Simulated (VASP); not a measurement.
# AlP in VASP: a series of runs

The runs below take AlP through single point, with PBE+D3(BJ).

All numbers are computed with VASP 6.6.1; they aren't measurements. Logs are shortened: lines on timing, memory, paths and dates and some standing lists are left out, and cuts for length are marked.

## (1) The cell of the first run

The cell holds a slab with vacuum, 4 atoms: a = 3.926 Å, b = 3.926 Å, c = 17.518 Å, α = 90.00°, β = 90.00°, γ = 120.00°.

## (2) Single point, PBE+D3(BJ) (layers slid over each other)

Input file INCAR:

```
SYSTEM = AlP
PREC = Accurate
ENCUT = 400
EDIFF = 1E-6
ISMEAR = 0
SIGMA = 0.05
LREAL = .FALSE.
LASPH = .TRUE.
NELM = 120
ALGO = Normal
ISIF = 2
LWAVE = .FALSE.
LCHARG = .FALSE.
LDIPOL = .TRUE.
IDIPOL = 3
DIPOL = 0.5 0.5 0.377
GGA = PE
IVDW = 12
NBANDS = 16
GGA_COMPAT = .FALSE.
NELMDL = -8
```

Input file KPOINTS:

```
regular mesh
0
G
  9 9 1
  0 0 0
```

Input file POSCAR:

```
AlP
1.0
    3.9263056458      0.0000000000      0.0000000000
   -1.9631528229      3.4002804323      0.0000000000
    0.0000000000      0.0000000000     17.5175017991
Al P
2 2
Direct
    0.3333333333      0.6666666667      0.2573854966
    0.8333333333      1.0000000000      0.4976452635
    0.6666666667      0.3333333333      0.2568859448
    0.5000000000      1.3333333333      0.4971457117
```

Potentials or basis: VASP PAW PBE potentials, release 64 (Al, P).

On the command line:

```console
> cat potpaw_PBE.64/Al/POTCAR potpaw_PBE.64/P/POTCAR > POTCAR
> mpirun -np 1 vasp_std > vasp.out
```

OUTCAR:

```text
SYSTEM = AlP
   PREC = Accurate
   ENCUT = 400
   EDIFF = 1E-6
   ISMEAR = 0
   LREAL = .FALSE.
   LASPH = .TRUE.
   NELM = 120
   ISIF = 2
   GGA = PE
   IVDW = 12
   NELMDL = -8
 IVDW          = 12

 ion  position               nearest neighbor table
   1  0.333  0.667  0.257-   3 2.27   3 2.27   3 2.27
   2  0.833  0.000  0.498-   4 2.27   4 2.27   4 2.27
   3  0.667  0.333  0.257-   1 2.27   1 2.27   1 2.27
   4  0.500  0.333  0.497-   2 2.27   2 2.27   2 2.27

  LATTYP: Found a hexagonal cell.
 ALAT       =     3.9263056458
 C/A-ratio  =     4.4615736469

  Lattice vectors:

 A1 = (   3.9263056458,   0.0000000000,   0.0000000000)
 A2 = (  -1.9631528229,   3.4002804323,   0.0000000000)
 A3 = (   0.0000000000,   0.0000000000,  17.5175017991)

Analysis of symmetry for initial positions (statically):
=====================================================================
 Subroutine PRICEL returns:
 Original cell was already a primitive cell.

 Routine SETGRP: Setting up the symmetry group for a
 hexagonal supercell.

 Subroutine GETGRP returns: Found  1 space group operations
 (whereof  1 operations were pure point group operations)
 out of a pool of 24 trial point group operations.

The static configuration has the point symmetry C_1 .

Analysis of symmetry for dynamics (positions and initial velocities):
=====================================================================
 Subroutine PRICEL returns:
 Original cell was already a primitive cell.

 Routine SETGRP: Setting up the symmetry group for a
 hexagonal supercell.

 Subroutine GETGRP returns: Found  1 space group operations
 (whereof  1 operations were pure point group operations)
 out of a pool of 24 trial point group operations.

The dynamic configuration has the point symmetry C_1 .

 Subroutine INISYM returns: Found  1 space group operations
 (whereof  1 operations are pure point group operations),
 and found     1 'primitive' translations

----------------------------------------------------------------------------------------

                                     Primitive cell

  volume of cell :     233.8681

  direct lattice vectors                    reciprocal lattice vectors
     3.926305646  0.000000000  0.000000000     0.254692347  0.147046695  0.000000000
    -1.963152823  3.400280432  0.000000000     0.000000000  0.294093390  0.000000000
     0.000000000  0.000000000 17.517501799     0.000000000  0.000000000  0.057085766

  length of vectors
     3.926305646  3.926305646 17.517501799     0.294093390  0.294093390  0.057085766

  position of ions in fractional coordinates (direct lattice)
     0.333333333  0.666666667  0.257385497
     0.833333333  0.000000000  0.497645263
     0.666666667  0.333333333  0.256885945
     0.500000000  0.333333333  0.497145712

  ion indices of the primitive-cell ions
   primitive index   ion index
                 1           1
                 2           2
                 3           3
                 4           4

----------------------------------------------------------------------------------------

 KPOINTS: regular mesh

Automatic generation of k-mesh.
 Grid dimensions read from file:
 generate k-points for:    9    9    1

 Generating k-lattice:

  Cartesian coordinates                     Fractional coordinates (reciprocal lattice)
     0.028299150  0.016338522  0.000000000     0.111111111  0.000000000  0.000000000
     0.000000000  0.032677043  0.000000000     0.000000000  0.111111111  0.000000000
     0.000000000  0.000000000  0.057085766     0.000000000  0.000000000  1.000000000

  Length of vectors
     0.032677043  0.032677043  0.057085766

  Shift w.r.t. Gamma in fractional coordinates (k-lattice)
     0.000000000  0.000000000  0.000000000

 Subroutine IBZKPT returns following result:
 ===========================================

 Found     41 irreducible k-points:

 Following reciprocal coordinates:
            Coordinates               Weight
  0.000000  0.000000  0.000000      1.000000
  0.111111 -0.000000  0.000000      2.000000
  0.000000  0.111111  0.000000      2.000000
 -0.111111  0.111111  0.000000      2.000000
  0.222222 -0.000000  0.000000      2.000000
  0.000000  0.222222  0.000000      2.000000
[... 16 lines left out ...]
  0.333333  0.111111  0.000000      2.000000
 -0.111111  0.444444  0.000000      2.000000
 [... further k-points ...]
   k-points           NKPTS =     41   k-points in BZ     NKDIM =     41   number of bands    NBANDS=     16
   number of dos      NEDOS =    301   number of ions     NIONS =      4
   total plane-waves  NPLWV =  94080
   dimension x,y,z NGX =    28 NGY =   28 NGZ =  120
   dimension x,y,z NGXF=    56 NGYF=   56 NGZF=  240
   ions per type =               2   2
   NGX,Y,Z   is equivalent  to a cutoff of  11.86, 11.86, 11.39 a.u.
   NGXF,Y,Z  is equivalent  to a cutoff of  23.71, 23.71, 22.78 a.u.
 SYSTEM =  AlP
   PREC   = accura    normal or accurate (medium, high low for compatibility)
   ISTART =      0    job   : 0-new  1-cont  2-samecut
   ICHARG =      2    charge: 1-file 2-atom 10-const
   ISPIN  =      1    spin polarized calculation?
   LNONCOLLINEAR =      F non collinear calculations
   LSORBIT =      F    spin-orbit coupling
   LASPH  =      T    aspherical Exc in radial PAW
   ENCUT  =  400.0 eV  29.40 Ry    5.42 a.u.   6.40  6.40 28.57*2*pi/ulx,y,z
   NELM   =    120;   NELMIN=  2; NELMDL= -8     # of ELM steps
   EDIFF  = 0.1E-05   stopping-criterion for ELM
   LREAL  =      F    real-space projection
   EDIFFG = 0.1E-04   stopping-criterion for IOM
   NSW    =      0    number of steps for IOM
   IBRION =     -1    ionic relax: 0-MD 1-quasi-New 2-CG
   NFREE  =      0    steps in history (QN), initial steepest desc. (CG)
   ISIF   =      2    stress and relaxation
   ISYM   =      2    0-nonsym 1-usesym 2-fastsym
   POTIM  = 0.5000    time-step for ionic-motion
   TEBEG  =    0.0;   TEEND  =   0.0 temperature during run
   PSTRESS=    0.0 pullay stress
   NELECT =      16.0000    total number of electrons
   NUPDOWN=      -1.0000    fix difference up-down
   EMIN   =  10.00;   EMAX   =-10.00  energy-range for DOS
   EFERMI =   0.00;   METHOD = LEGACY
   ISMEAR =     0;   SIGMA  =   0.05  broadening in eV -4-tet -1-fermi 0-gaus
   EFERMI_NEDOS =   21; number of points for ismear=-14 and -15
   IALGO  =     38    algorithm
   IMIX   =      4    mixing-type and parameters
     AMIX     =   0.40;   BMIX     =  1.00
     AMIX_MAG =   1.60;   BMIX_MAG =  1.00
  volume/ion in A,a.u.               =      58.47       394.55
  Fermi-wavevector in a.u.,A,eV,Ry     =   0.669563  1.265290  6.099682  0.448314
  Thomas-Fermi vector in A             =   1.744815
   LORBIT       =      0    0 simple, 1 ext, 2 COOP (PROOUT), +10 PAW based schemes
   GGA     = PE    functional components
   LHFCALC =     F    Hartree Fock is set to
   AEXX    =    0.0000 exact exchange contribution
   IVDW    =    12    specifies the selected vdW correction
   LEPSILON=     F    determine dielectric tensor
   LRPA    =     F    only Hartree local field effects (RPA)
 non-spin polarized calculation
 Gauss-broadening in eV      SIGMA  =   0.05
  energy-cutoff  :      400.00
  volume of cell :      233.87
 maximum number of plane-waves:      4281
 NGX is ok and might be reduce to    28
   NGX = 13   NGY = 13   NGZ = 57

 number of electron      16.0000000 magnetization

 dipolmoment           0.000000      0.000000     -0.003335 electrons x Angstroem

 Free energy of the ion-electron system (eV)
  ---------------------------------------------------
  ext. energy  EPLUGINS =         0.00000000
  ---------------------------------------------------
  free energy    TOTEN  =       -18.63413695 eV

  energy without entropy =      -18.63413695  energy(sigma->0) =      -18.63413695

 E-fermi :  -1.3622     XC(G=0):  -4.2019

 val. band max:       -1.5970404463   @ k =   0.3333   0.3333   0.0000
 cond. band min:       0.2524329089   @ k =  -0.1111  -0.4444   0.0000
 fundamental gap:      1.8494733552
 Fermi energy:        -1.3621810815

 k-point     1 :       0.0000    0.0000    0.0000
  band No.  band energies     occupation
      1     -12.5474      2.00000
      2     -12.4362      2.00000
      3      -4.2516      2.00000
      4      -3.3178      2.00000
      5      -2.8413      2.00000
      6      -2.8244      2.00000
[... 8 lines left out ...]
     15       2.7555      0.00000
     16       3.0728      0.00000

 k-point     2 :       0.1111   -0.0000    0.0000
  band No.  band energies     occupation
      1     -12.4359      2.00000
      2     -12.3261      2.00000
      3      -4.1301      2.00000
      4      -3.6095      2.00000
      5      -3.5489      2.00000
      6      -3.1906      2.00000
[... 8 lines left out ...]
     15       3.1825      0.00000
     16       3.2278      0.00000

 k-point     3 :       0.0000    0.1111    0.0000
  band No.  band energies     occupation
      1     -12.4359      2.00000
      2     -12.3260      2.00000
      3      -4.1301      2.00000
      4      -3.6157      2.00000
      5      -3.5482      2.00000
      6      -3.1927      2.00000
[... 8 lines left out ...]
     15       3.1544      0.00000
     16       3.2482      0.00000

 k-point     4 :      -0.1111    0.1111    0.0000
  band No.  band energies     occupation
      1     -12.4357      2.00000
      2     -12.3262      2.00000
      3      -4.1305      2.00000
      4      -3.6209      2.00000
      5      -3.5441      2.00000
      6      -3.1905      2.00000
[... 8 lines left out ...]
     15       3.1609      0.00000
     16       3.2426      0.00000

 k-point     5 :       0.2222   -0.0000    0.0000
  band No.  band energies     occupation
      1     -12.1195      2.00000
      2     -12.0141      2.00000
      3      -4.9979      2.00000
      4      -4.9132      2.00000
      5      -3.7515      2.00000
      6      -3.3366      2.00000
[... 8 lines left out ...]
     15       3.9776      0.00000
     16       4.2170      0.00000

 k-point     6 :       0.0000    0.2222    0.0000
  band No.  band energies     occupation
      1     -12.1192      2.00000
      2     -12.0139      2.00000
      3      -5.0145      2.00000
      4      -4.9035      2.00000
      5      -3.7494      2.00000
      6      -3.3237      2.00000
[... 8 lines left out ...]
     15       3.9838      0.00000
     16       4.2273      0.00000
[... 267 lines left out ...]
 k-point    21 :       0.1111    0.2222    0.0000
  band No.  band energies     occupation
      1     -11.8334      2.00000
      2     -11.7325      2.00000
      3      -5.7475      2.00000
      4      -5.6560      2.00000
      5      -3.8440      2.00000
      6      -3.7883      2.00000
[... 8 lines left out ...]
     15       3.9229      0.00000
     16       4.3117      0.00000

 k-point    22 :       0.3333   -0.1111    0.0000
  band No.  band energies     occupation
      1     -11.8328      2.00000
      2     -11.7334      2.00000
      3      -5.7457      2.00000
      4      -5.6545      2.00000
      5      -3.8537      2.00000
      6      -3.7818      2.00000
[... 8 lines left out ...]
     15       3.9231      0.00000
     16       4.3130      0.00000

 k-point    23 :       0.3333    0.1111    0.0000
  band No.  band energies     occupation
      1     -11.3936      2.00000
      2     -11.3031      2.00000
      3      -6.7373      2.00000
      4      -6.6467      2.00000
      5      -4.2029      2.00000
      6      -4.1264      2.00000
[... 8 lines left out ...]
     15       5.0256      0.00000
     16       5.4520      0.00000

 k-point    24 :      -0.1111    0.4444    0.0000
  band No.  band energies     occupation
      1     -11.3922      2.00000
      2     -11.3025      2.00000
      3      -6.7662      2.00000
      4      -6.6271      2.00000
      5      -4.1992      2.00000
      6      -4.1263      2.00000
[... 8 lines left out ...]
     15       5.2189      0.00000
     16       5.3361      0.00000

 [... further k-points ...]

------------------------ aborting loop because EDIFF is reached ----------------------------------------

 vacuum level on the upper side and lower side of the slab       (xc-potential included)        -0.130        -0.080

 Edisp (eV)   -0.66242

 E8    (eV) :    -0.2809

  FORCE on cell =-STRESS in cart. coord.  units (eV):
  Direction    XX          YY          ZZ          XY          YZ          ZX
  --------------------------------------------------------------------------------------
  -------------------------------------------------------------------------------------
  Total      -0.19571    -0.27174    -0.09636    -0.02607     0.04774    -0.22182
  in kB      -1.34076    -1.86163    -0.66015    -0.17859     0.32708    -1.51967
  external pressure =       -1.29 kB  Pullay stress =        0.00 kB

 VOLUME and BASIS-vectors are now :
 -----------------------------------------------------------------------------
  energy-cutoff  :      400.00
  volume of cell :      233.87
      direct lattice vectors                 reciprocal lattice vectors
     3.926305646  0.000000000  0.000000000     0.254692347  0.147046695  0.000000000
    -1.963152823  3.400280432  0.000000000     0.000000000  0.294093390  0.000000000
     0.000000000  0.000000000 17.517501799     0.000000000  0.000000000  0.057085766

 POSITION                                       TOTAL-FORCE (eV/Angst)
 -----------------------------------------------------------------------------------
     -0.00000      2.26685      4.50875        -0.017729     -0.007190      0.031709
      3.27192      0.00000      8.71750         0.018007      0.007048     -0.032271
      1.96315      1.13343      4.50000         0.070521     -0.004213     -0.013832
      1.30877      1.13343      8.70875        -0.070800      0.004354      0.014394
 -----------------------------------------------------------------------------------
    total drift:                               -0.000058      0.000092     -0.000035

  FREE ENERGIE OF THE ION-ELECTRON SYSTEM (eV)
  ---------------------------------------------------
  free  energy   TOTEN  =       -19.2965527681 eV

  energy  without entropy=      -19.2965527681  energy(sigma->0) =      -19.29655277

 vacuum level on the upper side and lower side of the slab         3.374         3.425
```

Wall time 2.9 min (1 thread of Intel Xeon 8481C, shared host); peak memory 0.33 GiB.

Results:

```
Free energy                : -19.2966 eV
Largest force              : 0.072 eV/Å
Band gap on the k mesh     : 1.85 eV (least direct gap 2.04 eV)
Dispersion energy per atom : -0.166 eV
```

Forces on the atoms (eV/Å):
```
Al  -0.018 -0.007  0.032
Al   0.018  0.007 -0.032
P    0.071 -0.004 -0.014
P   -0.071  0.004  0.014
```

Levels at points of the mesh, in eV from the valence-band top:
```
           k point  band 6  band 7  band 8  band 9  band 10  band 11
(0.00, 0.00, 0.00)   -1.23   -1.20   -1.19    1.91     2.41     4.19
```

Caveat: the cell differs from its parent crystal (layers slid over each other).

## (3) Single point, PBE+D3(BJ) (layers slid over each other)

Input file INCAR:

```
ALGO = Normal ; DIPOL = 0.5 0.5 0.377
EDIFF = 1E-6 ; ENCUT = 400
GGA = PE ; GGA_COMPAT = False
IDIPOL = 3 ; ISIF = 2
ISMEAR = 0 ; IVDW = 12
LASPH = True ; LCHARG = True
LDIPOL = True ; LELF = True
LREAL = False ; LVACPOTAV = True
LVHAR = True ; LWAVE = False
NBANDS = 16 ; NELM = 120
NELMDL = -8 ; PREC = Accurate
SIGMA = 0.05
```

Input file KPOINTS:

```
k-points
0
Gamma
  9 9 1
```

Input file POSCAR:

```
AlP
1.0
    3.9263056458      0.0000000000      0.0000000000
   -1.9631528229      3.4002804323      0.0000000000
    0.0000000000      0.0000000000     17.5175017991
Al P
2 2
Direct
    0.3333333333      0.6666666667      0.2573854966
    0.3333333333      1.0000000000      0.4976452635
    0.6666666667      0.3333333333      0.2568859448
    0.0000000000      1.3333333333      0.4971457117
```

Potentials or basis: VASP PAW PBE potentials, release 64 (Al, P).

On the command line:

```console
> cat potpaw_PBE.64/Al/POTCAR potpaw_PBE.64/P/POTCAR > POTCAR
> mpirun -np 1 vasp_std > vasp.out
```

Wall time 3.1 min (1 thread of Intel Xeon 8481C, shared host); peak memory 0.34 GiB.

Results (log left out):

* Free energy: -19.3335 eV
* Largest force: 0.087 eV/Å
* Band gap on the k mesh: 1.92 eV (least direct gap 2.01 eV)
* Dispersion energy per atom: -0.165 eV

Forces on the atoms (eV/Å):
```
Al   0.017 -0.020  0.082
Al  -0.017  0.019 -0.083
P   -0.067 -0.013  0.019
P    0.067  0.014 -0.018
```

Levels at points of the mesh, in eV from the valence-band top:
```
           k point  band 4  band 5  band 6  band 7  band 8  band 9  band 10  band 11  band 12  band 13
(0.00, 0.00, 0.00)   -1.60   -1.11   -1.10   -1.07   -1.06    2.07     2.52     4.32     4.39     4.41
```

Caveat: the cell differs from its parent crystal (layers slid over each other).

(Continued in part 2 of 2.)
